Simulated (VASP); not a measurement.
# Ca (Fd-3m) in VASP: further runs

Ca is run at these levels: PBE; tasks: single point.

All numbers are computed with VASP 6.6.1; they aren't measurements. Logs are shortened: lines on timing, memory, paths and dates and some standing lists are left out, and cuts for length are marked.

### Step 1. The cell of the first run

It takes space group Fd-3m (No. 227, cubic). Conventional cell: a = 8.788 Å, b = 8.788 Å, c = 8.788 Å, α = 90.00°, β = 90.00°, γ = 90.00°. Ca (site symmetry -43m) has 4 Ca at 3.81 Å within 5.0 Å.

This isn't the form of Ca at room conditions, which is fcc.

### Step 2. Single point, PBE

The input, INCAR:

```
  PREC = Accurate
  ENCUT = 520
  EDIFF = 1E-7
  ISMEAR = -1
  SIGMA = 0.06122561905347299
  LREAL = False
  LASPH = True
  NELM = 100
  ALGO = Normal
  ISIF = 2
  LWAVE = False
  LCHARG = True
  GGA = PE
  LELF = True
  LVHAR = True
  NBANDS = 17
```

The input, KPOINTS:

```
Automatic mesh
0
Gamma
  22 22 22
```

The input, POSCAR:

```
Ca
1.0
    0.0000000000      4.3942295223      4.3942295223
    4.3942295223      0.0000000000      4.3942295223
    4.3942295223      4.3942295223      0.0000000000
Ca
2
Direct
    0.0000000000      0.0000000000      0.0000000000
    0.2500000000      0.2500000000      0.2500000000
```

Potentials or basis: VASP PAW PBE potentials, release 64 (Ca_sv).

On the command line:

```sh
cat potpaw_PBE.64/Ca_sv/POTCAR > POTCAR
mpirun -np 1 vasp_std > vasp.out
```

OUTCAR:

```text
PREC = Accurate
   ENCUT = 520
   EDIFF = 1E-7
   ISMEAR = -1
   LREAL = False
   LASPH = True
   NELM = 100
   ISIF = 2
   GGA = PE

 ion  position               nearest neighbor table
   1  0.000  0.000  0.000-
   2  0.250  0.250  0.250-

  LATTYP: Found a face centered cubic cell.
 ALAT       =     8.7884590446

  Lattice vectors:

 A1 = (   0.0000000000,   4.3942295223,   4.3942295223)
 A2 = (   4.3942295223,   0.0000000000,   4.3942295223)
 A3 = (   4.3942295223,   4.3942295223,   0.0000000000)

Analysis of symmetry for initial positions (statically):
=====================================================================
 Subroutine PRICEL returns:
 Original cell was already a primitive cell.

 Routine SETGRP: Setting up the symmetry group for a
 face centered cubic supercell.

 Subroutine GETGRP returns: Found 48 space group operations
 (whereof 24 operations were pure point group operations)
 out of a pool of 48 trial point group operations.

The static configuration has the point symmetry T_d .
 The point group associated with its full space group is O_h .

Analysis of symmetry for dynamics (positions and initial velocities):
=====================================================================
 Subroutine PRICEL returns:
 Original cell was already a primitive cell.

 Routine SETGRP: Setting up the symmetry group for a
 face centered cubic supercell.

 Subroutine GETGRP returns: Found 48 space group operations
 (whereof 24 operations were pure point group operations)
 out of a pool of 48 trial point group operations.

The dynamic configuration has the point symmetry T_d .
 The point group associated with its full space group is O_h .

 Subroutine INISYM returns: Found 48 space group operations
 (whereof 24 operations are pure point group operations),
 and found     1 'primitive' translations

----------------------------------------------------------------------------------------

                                     Primitive cell

  volume of cell :     169.6986

  direct lattice vectors                    reciprocal lattice vectors
     0.000000000  4.394229522  4.394229522    -0.113785590  0.113785590  0.113785590
     4.394229522  0.000000000  4.394229522     0.113785590 -0.113785590  0.113785590
     4.394229522  4.394229522  0.000000000     0.113785590  0.113785590 -0.113785590

  length of vectors
     6.214378987  6.214378987  6.214378987     0.197082424  0.197082424  0.197082424

  position of ions in fractional coordinates (direct lattice)
     0.000000000  0.000000000  0.000000000
     0.250000000  0.250000000  0.250000000

  ion indices of the primitive-cell ions
   primitive index   ion index
                 1           1
                 2           2

----------------------------------------------------------------------------------------

 KPOINTS: Automatic mesh

Automatic generation of k-mesh.
 Grid dimensions read from file:
 generate k-points for:   22   22   22

 Generating k-lattice:

  Cartesian coordinates                     Fractional coordinates (reciprocal lattice)
    -0.005172072  0.005172072  0.005172072     0.045454545  0.000000000  0.000000000
     0.005172072 -0.005172072  0.005172072     0.000000000  0.045454545  0.000000000
     0.005172072  0.005172072 -0.005172072     0.000000000  0.000000000  0.045454545

  Length of vectors
     0.008958292  0.008958292  0.008958292

  Shift w.r.t. Gamma in fractional coordinates (k-lattice)
     0.000000000  0.000000000  0.000000000

 Subroutine IBZKPT returns following result:
 ===========================================

 Found    328 irreducible k-points:

 Following reciprocal coordinates:
            Coordinates               Weight
  0.000000  0.000000  0.000000      1.000000
  0.045455  0.000000  0.000000      8.000000
  0.090909  0.000000  0.000000      8.000000
  0.136364  0.000000  0.000000      8.000000
  0.181818  0.000000  0.000000      8.000000
  0.227273  0.000000  0.000000      8.000000
[... 16 lines left out ...]
  0.500000  0.045455  0.000000     24.000000
 -0.454545  0.045455  0.000000     24.000000
 [... further k-points ...]
   k-points           NKPTS =    328   k-points in BZ     NKDIM =    328   number of bands    NBANDS=     17
   number of dos      NEDOS =    301   number of ions     NIONS =      2
   total plane-waves  NPLWV = 110592
   dimension x,y,z NGX =    48 NGY =   48 NGZ =   48
   dimension x,y,z NGXF=    96 NGYF=   96 NGZF=   96
   ions per type =               2
   NGX,Y,Z   is equivalent  to a cutoff of  12.84, 12.84, 12.84 a.u.
   NGXF,Y,Z  is equivalent  to a cutoff of  25.68, 25.68, 25.68 a.u.
 SYSTEM =  unknown system
   PREC   = accura    normal or accurate (medium, high low for compatibility)
   ISTART =      0    job   : 0-new  1-cont  2-samecut
   ICHARG =      2    charge: 1-file 2-atom 10-const
   ISPIN  =      1    spin polarized calculation?
   LNONCOLLINEAR =      F non collinear calculations
   LSORBIT =      F    spin-orbit coupling
   LASPH  =      T    aspherical Exc in radial PAW
   ENCUT  =  520.0 eV  38.22 Ry    6.18 a.u.  11.55 11.55 11.55*2*pi/ulx,y,z
   NELM   =    100;   NELMIN=  2; NELMDL= -5     # of ELM steps
   EDIFF  = 0.1E-06   stopping-criterion for ELM
   LREAL  =      F    real-space projection
   EDIFFG = 0.1E-05   stopping-criterion for IOM
   NSW    =      0    number of steps for IOM
   IBRION =     -1    ionic relax: 0-MD 1-quasi-New 2-CG
   NFREE  =      0    steps in history (QN), initial steepest desc. (CG)
   ISIF   =      2    stress and relaxation
   ISYM   =      2    0-nonsym 1-usesym 2-fastsym
   POTIM  = 0.5000    time-step for ionic-motion
   TEBEG  =    0.0;   TEEND  =   0.0 temperature during run
   PSTRESS=    0.0 pullay stress
   NELECT =      20.0000    total number of electrons
   NUPDOWN=      -1.0000    fix difference up-down
   EMIN   =  10.00;   EMAX   =-10.00  energy-range for DOS
   EFERMI =   0.00;   METHOD = LEGACY
   ISMEAR =    -1;   SIGMA  =   0.06  broadening in eV -4-tet -1-fermi 0-gaus
   EFERMI_NEDOS =   21; number of points for ismear=-14 and -15
   IALGO  =     38    algorithm
   IMIX   =      4    mixing-type and parameters
     AMIX     =   0.40;   BMIX     =  1.00
     AMIX_MAG =   1.60;   BMIX_MAG =  1.00
  volume/ion in A,a.u.               =      84.85       572.59
  Fermi-wavevector in a.u.,A,eV,Ry     =   0.802649  1.516786  8.765481  0.644245
  Thomas-Fermi vector in A             =   1.910366
   LORBIT       =      0    0 simple, 1 ext, 2 COOP (PROOUT), +10 PAW based schemes
   GGA     = PE    functional components
   LHFCALC =     F    Hartree Fock is set to
   AEXX    =    0.0000 exact exchange contribution
   IVDW    =     0    specifies the selected vdW correction
   LEPSILON=     F    determine dielectric tensor
   LRPA    =     F    only Hartree local field effects (RPA)
 non-spin polarized calculation
  energy-cutoff  :      520.00
  volume of cell :      169.70
 maximum number of plane-waves:      4621
   NGX = 23   NGY = 23   NGZ = 23

 number of electron      20.0000004 magnetization

 Free energy of the ion-electron system (eV)
  ---------------------------------------------------
  ext. energy  EPLUGINS =         0.00000000
  ---------------------------------------------------
  free energy    TOTEN  =        -1.78473166 eV

  energy without entropy =       -1.74320083  energy(sigma->0) =       -1.76396625

 E-fermi :  -0.1921     XC(G=0):  -5.6468

 val. band max:       -0.1957890616   @ k =  -0.3636   0.3182   0.0909
 cond. band min:      -0.1893891740   @ k =   0.2727   0.0000   0.0000
 fundamental gap:      0.0063998876
 Fermi energy:        -0.1921272761

 k-point     1 :       0.0000    0.0000    0.0000
  band No.  band energies     occupation
      1     -43.4703      2.00000
      2     -43.4581      2.00000
      3     -24.4424      2.00000
      4     -24.4424      2.00000
      5     -24.4424      2.00000
      6     -24.3944      2.00000
[... 9 lines left out ...]
     16       1.1375      0.00000
     17       1.1375      0.00000

 k-point     2 :       0.0455    0.0000    0.0000
  band No.  band energies     occupation
      1     -43.4703      2.00000
      2     -43.4581      2.00000
      3     -24.4425      2.00000
      4     -24.4425      2.00000
      5     -24.4423      2.00000
      6     -24.3945      2.00000
[... 9 lines left out ...]
     16       1.1381      0.00000
     17       1.1381      0.00000

 k-point     3 :       0.0909    0.0000    0.0000
  band No.  band energies     occupation
      1     -43.4702      2.00000
      2     -43.4583      2.00000
      3     -24.4427      2.00000
      4     -24.4427      2.00000
      5     -24.4421      2.00000
      6     -24.3947      2.00000
[... 9 lines left out ...]
     16       1.1408      0.00000
     17       1.1408      0.00000

 k-point     4 :       0.1364    0.0000    0.0000
  band No.  band energies     occupation
      1     -43.4699      2.00000
      2     -43.4585      2.00000
      3     -24.4432      2.00000
      4     -24.4432      2.00000
      5     -24.4418      2.00000
      6     -24.3950      2.00000
[... 9 lines left out ...]
     16       1.1477      0.00000
     17       1.1477      0.00000
[... 343 lines left out ...]
      1     -43.4674      2.00000
      2     -43.4610      2.00000
      3     -24.4468      2.00000
      4     -24.4466      2.00000
      5     -24.4386      2.00000
      6     -24.3987      2.00000
[... 9 lines left out ...]
     16       1.3989      0.00000
     17       1.4210      0.00000

 k-point    23 :       0.5000    0.0455    0.0000
  band No.  band energies     occupation
      1     -43.4672      2.00000
      2     -43.4612      2.00000
      3     -24.4469      2.00000
      4     -24.4467      2.00000
      5     -24.4385      2.00000
      6     -24.3988      2.00000
[... 9 lines left out ...]
     16       1.4339      0.00000
     17       1.4349      0.00000

 k-point    24 :      -0.4545    0.0455    0.0000
  band No.  band energies     occupation
      1     -43.4673      2.00000
      2     -43.4612      2.00000
      3     -24.4470      2.00000
      4     -24.4466      2.00000
      5     -24.4385      2.00000
      6     -24.3988      2.00000
[... 9 lines left out ...]
     16       1.4178      0.00000
     17       1.4412      0.00000

 [... further k-points ...]

------------------------ aborting loop because EDIFF is reached ----------------------------------------

  FORCE on cell =-STRESS in cart. coord.  units (eV):
  Direction    XX          YY          ZZ          XY          YZ          ZX
  --------------------------------------------------------------------------------------
  -------------------------------------------------------------------------------------
  Total       -0.2443841     -0.2443841     -0.2443841      0.0000000      0.0000000      0.0000000
  in kB       -2.3073071     -2.3073071     -2.3073071      0.0000000      0.0000000      0.0000000
  external PRESSURE =      -2.3073071 kB  Pullay stress =       0.0000000 kB

 VOLUME and BASIS-vectors are now :
 -----------------------------------------------------------------------------
  energy-cutoff  :      520.00
  volume of cell :      169.70
      direct lattice vectors                 reciprocal lattice vectors
     0.000000000  4.394229522  4.394229522    -0.113785590  0.113785590  0.113785590
     4.394229522  0.000000000  4.394229522     0.113785590 -0.113785590  0.113785590
     4.394229522  4.394229522  0.000000000     0.113785590  0.113785590 -0.113785590

 POSITION                                       TOTAL-FORCE (eV/Angst)
 -----------------------------------------------------------------------------------
      0.00000      0.00000      0.00000         0.000000     -0.000000     -0.000000
      2.19711      2.19711      2.19711        -0.000000      0.000000      0.000000
 -----------------------------------------------------------------------------------
    total drift:                               -0.000000     -0.000000     -0.000000

  FREE ENERGIE OF THE ION-ELECTRON SYSTEM (eV)
  ---------------------------------------------------
  free  energy   TOTEN  =        -1.7847316618 eV

  energy  without entropy=       -1.7432008308  energy(sigma->0) =       -1.76396625
```

Wall time 33 min (1 thread of AMD EPYC 7R13, shared host); peak memory 0.91 GiB.

What came out:

- Free energy: -1.7847 eV
- Pressure: -0.2 GPa
- Band gap on the k mesh: zero (bands 10 and 11 overlap by 0.73 eV)

### Step 3. Single point, PBE

This run uses another cell than the first one, of 81.65 Å³/atom.

The input, INCAR:

```
SYSTEM = Ca
ALGO = Normal
EDIFF = 1E-6
ENCUT = 520
GGA = PE
ISIF = 2
ISMEAR = -1
LASPH = .TRUE.
LCHARG = .FALSE.
LREAL = .FALSE.
LWAVE = .FALSE.
NBANDS = 17
NELM = 80
PREC = Accurate
SIGMA = 0.06122561905347299
```

The input, KPOINTS:

```
k-points
0
G
  22 22 22
  0 0 0
```

The input, POSCAR:

```
Ca
1.0
    0.0000000000      4.3382459801      4.3382459801
    4.3382459801      0.0000000000      4.3382459801
    4.3382459801      4.3382459801      0.0000000000
Ca
2
Direct
    0.0000000000      0.0000000000      0.0000000000
    0.2500000000      0.2500000000      0.2500000000
```

Potentials or basis: VASP PAW PBE potentials, release 64 (Ca_sv).

On the command line:

```sh
cat potpaw_PBE.64/Ca_sv/POTCAR > POTCAR
mpirun -np 1 vasp_std > vasp.out
```

Run time: 22 min. Hardware: 1 thread of Intel Xeon 8259CL, shared host; peak memory 0.89 GiB.

The run converged. Its results:

```yaml
Free_energy: -1.7906 eV
Pressure: -0.1 GPa
Band_gap_on_the_k_mesh: zero (bands 10 and 11 overlap by 0.76 eV)
```

Levels at points of the mesh, in eV from the Fermi level:
| k point | band 8 | band 9 | band 10 | band 11 | band 12 | band 13 |
| --- | --- | --- | --- | --- | --- | --- |
| (0.00, 0.00, 0.00) | -24.15 | -2.97 | 0.60 | 0.60 | 0.60 | 0.84 |
| (0.50, 0.00, 0.00) | -24.15 | -1.89 | -0.88 | 0.70 | 0.72 | 0.72 |
| (0.50, 0.50, 0.00) | -24.14 | -1.10 | -1.10 | 0.22 | 0.22 | 0.74 |

### Step 4. Single point, PBE

This run uses another cell than the first one, of 75.24 Å³/atom.

The input, INCAR:

```
SYSTEM = Ca
PREC     = Accurate       ! precision mode
ENCUT    = 520            ! plane-wave cutoff, eV
EDIFF    = 1E-6           ! SCF threshold, eV
ISMEAR   = -1             ! smearing method
SIGMA    = 0.06122561905347299 ! smearing width, eV
LREAL    = .FALSE.        ! projectors in reciprocal space
LASPH    = .TRUE.         ! aspherical terms in the spheres
NELM     = 100            ! most SCF steps
ALGO     = Normal         ! electronic algorithm
ISIF     = 2              ! what is computed and relaxed
LWAVE    = .FALSE.        ! write WAVECAR
LCHARG   = .FALSE.        ! write CHGCAR
GGA      = PE             ! functional
NBANDS   = 17             ! bands
```

The input, KPOINTS:

```
Automatic mesh
0
G
  22 22 22
  0 0 0
```

The input, POSCAR:

```
Ca
1.0
    0.0000000000      4.2217262316      4.2217262316
    4.2217262316      0.0000000000      4.2217262316
    4.2217262316      4.2217262316      0.0000000000
Ca
2
Direct
    0.0000000000      0.0000000000      0.0000000000
    0.2500000000      0.2500000000      0.2500000000
```

On the command line:

```sh
cat potpaw_PBE.64/Ca_sv/POTCAR > POTCAR
mpirun -np 1 vasp_std > vasp.out
```

Wall time 21 min (1 thread of AMD EPYC (Zen 3), shared host); peak memory 0.81 GiB.

The run converged. Its results:

```yaml
Free_energy: -1.7830 eV
Pressure: 0.3 GPa
Band_gap_on_the_k_mesh: zero (bands 10 and 11 overlap by 0.84 eV)
```

Levels at points of the mesh, in eV from the Fermi level:
```tsv
k point	band 7	band 8	band 9	band 10	band 11	band 12	band 13	band 14
(0.00, 0.00, 0.00)	-24.04	-24.04	-3.06	0.63	0.63	0.63	0.85	0.85
(0.50, 0.00, 0.00)	-24.04	-24.04	-1.89	-0.90	0.72	0.72	0.73	0.81
(0.50, 0.50, 0.00)	-24.03	-24.03	-1.06	-1.06	0.18	0.18	0.81	0.81
```

### Step 5. Overview

| cell | gap on the mesh (eV) | pressure (GPa) |
| --- | --- | --- |
| a = 6.214 Å, angles 60.0°, 2 atoms | none | -0.2 |
| a = 6.135 Å, angles 60.0°, 2 atoms | none | -0.1 |
| a = 5.970 Å, angles 60.0°, 2 atoms | none | 0.3 |

Alike in all rows: task single point; level PBE; potentials or basis VASP PAW PBE potentials, release 64 (Ca_sv); no spin polarisation; k mesh 22 × 22 × 22; cutoff (eV) 520; smearing fermi-dirac 0.0612256 eV.

Absolute energies hang on the potentials; compare differences alone.
